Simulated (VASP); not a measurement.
Input of a VASP 6.6.1 run:

Contents of INCAR:

```
SYSTEM = N
PREC = Accurate
ENCUT = 600
EDIFF = 1E-6
ISMEAR = 0
SIGMA = 0.1
LREAL = .FALSE.
LASPH = .TRUE.
NELM = 120
ALGO = Normal
ISIF = 2
LWAVE = .FALSE.
LCHARG = .TRUE.
GGA = CA
LELF = .TRUE.
LVHAR = .TRUE.
NBANDS = 8
GGA_COMPAT = .FALSE.
```

File KPOINTS:

```
Automatic mesh
0
G
  10 10 10
  0 0 0
```

POSCAR

```
N
1.0
    0.0000000000      1.5217471438      1.5217471438
    1.5217471438      0.0000000000      1.5217471438
    1.5217471438      1.5217471438      0.0000000000
N
1
Direct
    0.0000000000      0.0000000000      0.0000000000
```

Potentials or basis: VASP PAW LDA potentials, release 64 (N).

Command:

```console
$ cat potpaw_LDA.64/N/POTCAR > POTCAR
$ mpirun -np 1 vasp_std > vasp.out
```

Q: Estimate the pressure.

A: 0.1 GPa.

Q: What does it give for the band gap on the k mesh?

A: Zero (an odd number of electrons rules out a gap without spin polarisation).

Caveat: an odd number of electrons without spin polarisation forces a metal; a magnetic or distorted state may lie lower.

Cost: the LDA single point behind this took 12 s of wall time on one MPI rank of Intel Xeon (Emerald Rapids). The host was shared with other jobs, which can slow a run.
